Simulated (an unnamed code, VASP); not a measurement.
## Al9O: VASP beside the unnamed code

File INCAR:

```
ALGO = Normal
DIPOL = 0.5 0.5 0.406
EDIFF = 1E-6
ENCUT = 520
GGA = PE
GGA_COMPAT = F
IDIPOL = 3
ISIF = 2
ISMEAR = 0
ISPIN = 2
LASPH = T
LCHARG = F
LDIPOL = T
LORBIT = 11
LREAL = F
LWAVE = F
MAGMOM = 0 0 0 0 0 0 0 0 0 2
NBANDS = 32
NELM = 200
NELMDL = -8
PREC = Accurate
SIGMA = 0.1
```

The input KPOINTS:

```
k-points
0
Gamma
  9 9 1
```

File POSCAR:

```
Al9O
1.0
    2.8535431553      0.0000000000      0.0000000000
   -1.4267715776      2.4712408633      0.0000000000
    0.0000000000      0.0000000000     35.7605581613
Al O
9 1
Direct
    0.3333333333      0.6666666667      0.1118550774
    0.0000000000      0.0000000000      0.1774403133
    0.6666666667      0.3333333333      0.2430255492
    0.0000000000      0.0000000000      0.3086107852
    0.3333333333      0.6666666667      0.3736276285
    0.0000000000      0.0000000000      0.4386134276
    0.6666666667      0.3333333333      0.5047341701
    0.0000000000      0.0000000000      0.5701287275
    0.3333333333      0.6666666667      0.6364709985
    0.6666666667      0.3333333333      0.6932374503
```

Input for the unnamed code:

```yaml
crystal:
  lattice:
    - [2.8535431553, 0.0, 0.0]
    - [-1.4267715776, 2.4712408633, 0.0]
    - [0.0, 0.0, 35.7605581613]
  atoms:
    - { symbol: Al, position: [0.3333333333, 0.6666666667, 0.1118550774] }
    - { symbol: Al, position: [0.0, 0.0, 0.1774403133] }
    - { symbol: Al, position: [0.6666666667, 0.3333333333, 0.2430255492] }
    - { symbol: Al, position: [0.0, 0.0, 0.3086107852] }
    - { symbol: Al, position: [0.3333333333, 0.6666666667, 0.3736276285] }
    - { symbol: Al, position: [0.0, 0.0, 0.4386134276] }
    - { symbol: Al, position: [0.6666666667, 0.3333333333, 0.5047341701] }
    - { symbol: Al, position: [0.0, 0.0, 0.5701287275] }
    - { symbol: Al, position: [0.3333333333, 0.6666666667, 0.6364709985] }
    - { symbol: O, position: [0.6666666667, 0.3333333333, 0.6932374503], spin: 2.0 }
basis:
  ecutwfc: 420
kpoints:
  mp_grid: { grid: [9, 9, 1] }
hamiltonian:
  xc: pbe
  pseudopotentials: { kind: paw, paw: { folder: soft_1 } }
scf:
  occupations: { method: gaussian, width: 0.1 }
output:
  forces: true
  eigenvalues: true
  populations: true
magnetization:
  spin_polarized: true
efield:
  axis: 3
  dipole_correction: true
  ramp_width: 0.04
```

Alike in both runs: task single point; functional PBE; k mesh 9 × 9 × 1; occupations gaussian, width 0.1 eV; collinear spin.

|  | VASP | unnamed code |
| --- | --- | --- |
| version | VASP 6.6.1 | unnamed code |
| potentials or method | VASP PAW PBE potentials, release 64 (Al, O) | scalar-relativistic, plane waves, PAW |
| plane-wave cutoff (eV) | 520 | 420 |
| valence electrons in the cell | 33 | 33 |

VASP gave:

| Quantity | Value |
| --- | --- |
| gap on the k mesh at the Fermi level (eV) | none |
| rms of the force components (eV/Å) | 0.719 |
| net moment per atom (μB) | 0.13 |
| size of the moment on the site where the two differ most (μB) | 0.98 |

Question: Which values does the unnamed code return?

Answer: gap on the k mesh at the Fermi level (eV): none; rms of the force components (eV/Å): 0.722; net moment per atom (μB): 0.13; size of the moment on the site where the two differ most (μB): 1.15.

Site moments also hang on the region over which each program counts them. Atom by atom the forces differ by 0.003 eV/Å (rms over components). A gap of «none» marks a metal or a gap that the smearing closes.

Run times:

|  | VASP | unnamed code |
| --- | --- | --- |
| wall time | not given | 64 s |
| run on | 1 core | 1 thread |
| processor | virtual AMD Turin | Arm Neoverse N1 |
| launch command | `mpirun -np 1 vasp_std > vasp.out` | `dft run input.yaml --threads 1 --pin off --max-ram 3072MiB --backend cpu --events-out ev --progress --plain --runs-dir out` |

Each run was timed once on a host shared with other jobs, which can slow it. A run may also have computed things that aren't shown. The unnamed code was a development build. These times show the scale of the cost.
